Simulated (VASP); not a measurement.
A run of VASP 6.6.1 is set up as follows.

The input INCAR:

```
SYSTEM = H7C16N
PREC     = Accurate       ! precision mode
ENCUT    = 520            ! plane-wave cutoff, eV
EDIFF    = 1E-6           ! SCF threshold, eV
ISMEAR   = 0              ! smearing method
SIGMA    = 0.02           ! smearing width, eV
LREAL    = .FALSE.        ! projectors in reciprocal space
LASPH    = .TRUE.         ! aspherical terms in the spheres
NELM     = 120            ! most SCF steps
ALGO     = Normal         ! electronic algorithm
ISIF     = 2              ! what is computed and relaxed
LWAVE    = .FALSE.        ! write WAVECAR
LCHARG   = .FALSE.        ! write CHGCAR
GGA      = PE             ! functional
NBANDS   = 56             ! bands
GGA_COMPAT= .FALSE.      
NELMDL   = -8
```

The input KPOINTS:

```
Automatic mesh
0
G
  3 3 1
  0 0 0
```

POSCAR

```
H7C16N
1.0
    5.0487420000      0.0000000000      0.0000000000
    2.5243710000      4.3723390000      0.0000000000
    0.0000000000      0.0000000000     16.6764260000
H C N
7 16 1
Direct
    0.1666666800      0.1666666700      0.0599648900
    0.6666667300      0.1666666700      0.0599648900
    0.1666666900      0.6666667000      0.0599648900
    0.6666667300      0.6666667000      0.0599648900
    0.4828452948     -0.4974765795      0.3469406094
    0.2960979029      0.0342041089      0.3922400539
    0.6723931356     -0.1876070457      0.3919439197
    0.1666666800      0.1666666700      0.1259262600
    0.6666667300      0.1666666700      0.1259262600
    0.1666666900      0.6666667000      0.1259262600
    0.6666667300      0.6666667000      0.1259262600
   -0.1666666700      0.3333333500      0.1568252800
    0.3333333700      0.3333333500      0.1568252800
   -0.1666666600      0.8333333700      0.1568252800
    0.3333333800      0.8333333700      0.1568252800
   -0.1686937178      0.3349563650      0.2563799374
    0.3271416227      0.3371340250      0.2508389537
   -0.1706223896      0.8359048407      0.2525739529
    0.3277698644      0.8361278216      0.2507972727
   -0.0051798748      0.0025160871      0.2718813771
    0.4933439241      0.0043466798      0.2829796607
   -0.0054234168      0.5040665254      0.2728667630
    0.4914970966      0.5043050860      0.2812553240
    0.4957987997      0.0145452720      0.3708922569
```

Potentials or basis: VASP PAW PBE potentials, release 64 (H, C, N).

Run with:

```console
$ cat potpaw_PBE.64/H/POTCAR potpaw_PBE.64/C/POTCAR potpaw_PBE.64/N/POTCAR > POTCAR
$ mpirun -np 1 vasp_std > vasp.out
```

Problem. Predict the band gap on the k mesh.

Solution. Zero (bands 38 and 39 overlap by 0.07 eV).

Problem. Predict the largest force.

Solution. 1.643 eV/Å.

Forces in eV/Å, atoms in the order of the input:
```
H   -0.043  0.025 -0.142
H    0.075  0.061 -0.230
H   -0.017  0.008 -0.185
H   -0.011 -0.096 -0.231
H   -0.003 -0.003  0.026
H    0.017  0.018  0.006
H    0.012  0.020  0.005
C    0.016 -0.006  1.484
C   -0.065 -0.068  1.387
C   -0.006 -0.004  1.361
C    0.025  0.095  1.399
C    0.178 -0.117 -1.366
C    0.091 -0.136 -0.965
C   -0.432  0.277 -1.561
C    0.188 -0.033 -1.044
C   -0.006  0.012  0.002
C    0.005 -0.005 -0.001
C   -0.008  0.006 -0.008
C    0.009 -0.004 -0.002
C   -0.006 -0.008  0.019
C    0.011  0.015 -0.034
C    0.008 -0.001  0.024
C   -0.005 -0.009  0.004
N   -0.032 -0.048  0.052
```

Caveat: the k points lie up to 0.48 Å⁻¹ apart; there is no dipole correction, which matters where the two faces differ.

Cost: the PBE single point behind this (24 atoms in its input) needed 3.4 min (wall time) on one MPI rank of virtual AMD Turin. The host was shared with other jobs, which can slow a run.
